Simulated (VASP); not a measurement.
# Pt4C in VASP: further runs, part 2 of 2

VASP 6.6.1. Earlier steps stand in the parts before.

### Step 5. Single point, PBEsol, collinear spin

The input, INCAR:

```
PREC     = Accurate       # precision mode
ENCUT    = 520            # plane-wave cutoff, eV
EDIFF    = 1E-6           # SCF threshold, eV
ISMEAR   = 0              # smearing method
SIGMA    = 0.1            # smearing width, eV
LREAL    = F              # projectors in reciprocal space
LASPH    = T              # aspherical terms in the spheres
NELM     = 200            # most SCF steps
ALGO     = Normal         # electronic algorithm
ISIF     = 2              # what is computed and relaxed
LWAVE    = F              # write WAVECAR
LCHARG   = T              # write CHGCAR
ISPIN    = 2              # spin polarisation
MAGMOM   = 0 0 0 0 2      # initial moments
LORBIT   = 11             # projections on sites
LMAXMIX  = 4              # l up to which the mixer works
LDIPOL   = T            
IDIPOL   = 3            
DIPOL    = 0.5 0.5 0.333
GGA      = PS             # functional
LELF     = T              # ELF
LVHAR    = T            
LVACPOTAV= T            
NBANDS   = 34             # bands
GGA_COMPAT= F            
NELMDL   = -8
```

The input, KPOINTS:

```
regular mesh
0
Gamma
  10 7 1
```

The input, POSCAR:

```
Pt4C
1.0
    2.7704032196      0.0000000000      0.0000000000
    0.0000000000      3.9179418064      0.0000000000
    0.0000000000      0.0000000000     21.0969749094
Pt C
4 1
Direct
    0.5000000000      0.5000000000      0.1896006426
    0.0000000000      0.0000000000      0.2552594214
    0.5000000000      0.5000000000      0.3256256435
    0.0000000000      0.0000000000      0.3837979115
    0.0000000000      0.5000000000      0.5103563405
```

Launch:

```
cat potpaw_PBE.64/Pt/POTCAR potpaw_PBE.64/C/POTCAR > POTCAR
mpirun -np 1 vasp_std > vasp.out
```

Wall time 23 min (1 thread of Oxide Virtual Turin-like, shared host); peak memory 0.53 GiB.

It converged, with:

- Free energy: -27.3365 eV
- Largest force: 1.157 eV/Å
- Net moment: 0.80 μB per cell
- Site moments: Pt -0.04, -0.10, -0.11, -0.26; C +0.64 μB
- Valence electrons inside the program's atomic spheres: Pt 9.00, 9.16, 9.20, 9.06; C 1.93

Forces on the atoms (eV/Å):
```
Pt   0.000  0.000  1.002
Pt   0.000  0.000 -0.920
Pt   0.000  0.000 -0.012
Pt   0.000  0.000  1.086
C    0.000  0.000 -1.157
```

Levels at points of the mesh, in eV from the Fermi level:
Spin up:
| k point | band 21 | band 22 | band 23 | band 24 | band 25 | band 26 |
| --- | --- | --- | --- | --- | --- | --- |
| (0.00, 0.00, 0.00) | -0.35 | -0.22 | -0.11 | -0.10 | 0.48 | 1.26 |
| (0.50, 0.00, 0.00) | 0.09 | 0.33 | 0.34 | 0.67 | 2.26 | 2.27 |
Spin down:
| k point | band 17 | band 18 | band 19 | band 20 | band 21 | band 22 | band 23 | band 24 | band 25 | band 26 |
| --- | --- | --- | --- | --- | --- | --- | --- | --- | --- | --- |
| (0.00, 0.00, 0.00) | -1.47 | -0.90 | -0.76 | -0.65 | -0.31 | -0.17 | 0.14 | 0.37 | 1.69 | 1.80 |
| (0.50, 0.00, 0.00) | -0.60 | -0.46 | -0.25 | -0.23 | 0.03 | 0.26 | 1.98 | 2.19 | 2.21 | 2.47 |

Caveat: the PAW data sets were made with another functional, which shifts forces and pressure a little; spin-orbit coupling is left out, which moves the levels of the heavy elements.

### Step 6. Single point, PBEsol, collinear spin

The input, INCAR:

```
SYSTEM = Pt4C
PREC = Accurate ; ENCUT = 520
EDIFF = 1E-6 ; ISMEAR = 0
SIGMA = 0.1 ; LREAL = .FALSE.
LASPH = .TRUE. ; NELM = 200
ALGO = Normal ; ISIF = 2
LWAVE = .FALSE. ; LCHARG = .TRUE.
ISPIN = 2 ; MAGMOM = 0 0 0 0 2
LORBIT = 11 ; LMAXMIX = 4
LDIPOL = .TRUE. ; IDIPOL = 3
DIPOL = 0.5 0.5 0.311 ; GGA = PS
LELF = .TRUE. ; LVHAR = .TRUE.
LVACPOTAV = .TRUE. ; NBANDS = 34
GGA_COMPAT = .FALSE. ; NELMDL = -8
```

The input, KPOINTS:

```
regular mesh
0
G
  10 7 1
  0 0 0
```

POSCAR, as its differences from that of step 5:

```diff
@@ -12,2 +12,2 @@
     0.0000000000      0.0000000000      0.3837979115
-    0.0000000000      0.5000000000      0.5103563405
+    0.0000000000      0.5000000000      0.4013359710
```

Potentials or basis: VASP PAW PBE potentials, release 64 (Pt, C).

Launch:

```
cat potpaw_PBE.64/Pt/POTCAR potpaw_PBE.64/C/POTCAR > POTCAR
mpirun -np 1 vasp_std > vasp.out
```

OUTCAR:

```text
SYSTEM = Pt4C
   PREC = Accurate
   ENCUT = 520
   EDIFF = 1E-6
   ISMEAR = 0
   LREAL = .FALSE.
   LASPH = .TRUE.
   NELM = 200
   ISIF = 2
   ISPIN = 2
   LORBIT = 11
   GGA = PS
   NELMDL = -8

 ion  position               nearest neighbor table
   1  0.500  0.500  0.190-   2 2.77   2 2.77   2 2.77   2 2.77   3 2.87
   2  0.000  0.000  0.255-   4 2.71   1 2.77   1 2.77   1 2.77   1 2.77   3 2.82   3 2.82   3 2.82
                             3 2.82
   3  0.500  0.500  0.326-   5 2.11   5 2.11   4 2.69   4 2.69   4 2.69   4 2.69   2 2.82   2 2.82
                             2 2.82   2 2.82   1 2.87
   4  0.000  0.000  0.384-   5 1.99   5 1.99   3 2.69   3 2.69   3 2.69   3 2.69   2 2.71
   5  0.000  0.500  0.401-   4 1.99   4 1.99   3 2.11   3 2.11

  LATTYP: Found a simple orthorhombic cell.
 ALAT       =     2.7704032196
 B/A-ratio  =     1.4142135624
 C/A-ratio  =     7.6151279208

  Lattice vectors:

 A1 = (   2.7704032196,   0.0000000000,   0.0000000000)
 A2 = (   0.0000000000,   3.9179418064,   0.0000000000)
 A3 = (   0.0000000000,   0.0000000000,  21.0969749094)

Analysis of symmetry for initial positions (statically):
=====================================================================
 Subroutine PRICEL returns:
 Original cell was already a primitive cell.

 Routine SETGRP: Setting up the symmetry group for a
 simple orthorhombic supercell.
[... 1988 lines left out ...]
  in kB       -0.8618356     -1.6129554     11.0323206      0.0000000      0.0000000      0.0000000
  external PRESSURE =       2.8525098 kB  Pullay stress =       0.0000000 kB

 VOLUME and BASIS-vectors are now :
 -----------------------------------------------------------------------------
  energy-cutoff  :      520.00
  volume of cell :      228.99
      direct lattice vectors                 reciprocal lattice vectors
     2.770403220  0.000000000  0.000000000     0.360958287  0.000000000  0.000000000
     0.000000000  3.917941806  0.000000000     0.000000000  0.255236052  0.000000000
     0.000000000  0.000000000 21.096974909     0.000000000  0.000000000  0.047400161

 POSITION                                       TOTAL-FORCE (eV/Angst)
 -----------------------------------------------------------------------------------
      1.38520      1.95897      4.00000         0.000000      0.000000      1.094920
      0.00000      0.00000      5.38520         0.000000      0.000000     -1.877012
      1.38520      1.95897      6.86972         0.000000      0.000000     -0.999313
      0.00000      0.00000      8.09697         0.000000      0.000000      2.324078
      0.00000      1.95897      8.46697         0.000000      0.000000     -0.542673
 -----------------------------------------------------------------------------------
    total drift:                                0.000000     -0.000000      0.000116

  FREE ENERGIE OF THE ION-ELECTRON SYSTEM (eV)
  ---------------------------------------------------
  free  energy   TOTEN  =       -32.8917908352 eV

  energy  without entropy=      -32.8606605044  energy(sigma->0) =      -32.87622567

 vacuum level on the upper side and lower side of the slab         4.918         4.810

 total charge

# of ion       s       p       d       tot
------------------------------------------
    1        0.603   0.345   8.061   9.008
    2        0.613   0.560   8.041   9.214
    3        0.667   0.752   8.135   9.554
    4        0.702   0.767   8.140   9.609
    5        0.919   1.327   0.000   2.246
--------------------------------------------------
tot          3.506   3.750  32.377  39.632

 magnetization (x)

# of ion       s       p       d       tot
------------------------------------------
    1        0.000   0.000  -0.000  -0.000
    2       -0.000   0.000  -0.000  -0.000
    3        0.000  -0.000  -0.000  -0.000
    4       -0.000  -0.000   0.000   0.000
    5        0.000  -0.000   0.000  -0.000
--------------------------------------------------
tot         -0.000   0.000  -0.000  -0.000
```

OSZICAR:

```text
N       E                     dE             d eps       ncg     rms          rms(c)
DAV:   1     0.283265327809E+03    0.28327E+03   -0.18445E+04  3264   0.107E+03
DAV:   2    -0.180179007169E+02   -0.30128E+03   -0.27445E+03  4068   0.230E+02
DAV:   3    -0.346839014694E+02   -0.16666E+02   -0.16003E+02  3904   0.539E+01
[... 32 lines left out ...]
DAV:  36    -0.328917864870E+02   -0.40755E-05   -0.24366E-07  2328   0.250E-03    0.119E-03
DAV:  37    -0.328917883843E+02   -0.18973E-05   -0.42149E-08  2454   0.839E-04    0.121E-03
DAV:  38    -0.328917895007E+02   -0.11164E-05   -0.53250E-08  2404   0.109E-03    0.491E-04
DAV:  39    -0.328917905261E+02   -0.10255E-05   -0.21281E-08  2410   0.520E-04    0.364E-04
DAV:  40    -0.328917908352E+02   -0.30910E-06   -0.59350E-09  2464   0.267E-04
   1 F= -.32891791E+02 E0= -.32876226E+02  d E =-.311303E-01  mag=     0.0000
```

Run time: 21 min. Hardware: 1 thread of Oxide Virtual Turin-like, shared host; peak memory 0.55 GiB.

What came out:

- Free energy: -32.8918 eV
- Largest force: 2.324 eV/Å
- Band gap on the k mesh: zero (filled and empty bands overlap)
- Net moment: 0.00 μB per cell
- Valence electrons inside the program's atomic spheres: Pt 9.01, 9.21, 9.55, 9.61; C 2.25

Forces in eV/Å, atoms in the order of the input:
```
Pt   0.000  0.000  1.095
Pt   0.000  0.000 -1.877
Pt   0.000  0.000 -0.999
Pt   0.000  0.000  2.324
C    0.000  0.000 -0.543
```

Caveat: the PAW data sets were made with another functional, which shifts forces and pressure a little; spin-orbit coupling is left out, which moves the levels of the heavy elements.

### Step 7. Summary

| cell | gap on the mesh (eV) | moment (μB) | largest force (eV/Å) |
| --- | --- | --- | --- |
| as given, atomic positions A | none | 1.77 | 1.03 |
| as given, atomic positions B | none | 0.00 | 4.43 |
| as given, atomic positions C | none | 0.00 | 3.49 |
| as given, atomic positions D | none | 0.80 | 1.16 |
| as given, atomic positions E | none | 0.00 | 2.32 |

Alike in all rows: task single point; level PBEsol; potentials or basis VASP PAW PBE potentials, release 64 (Pt, C); spin collinear; k mesh 10 × 7 × 1; cutoff (eV) 520; smearing gaussian 0.1 eV.

Caveats: the PAW data sets were made with another functional, which shifts forces and pressure a little; spin-orbit coupling is left out, which moves the levels of the heavy elements.

Absolute energies hang on the potentials; compare differences alone.
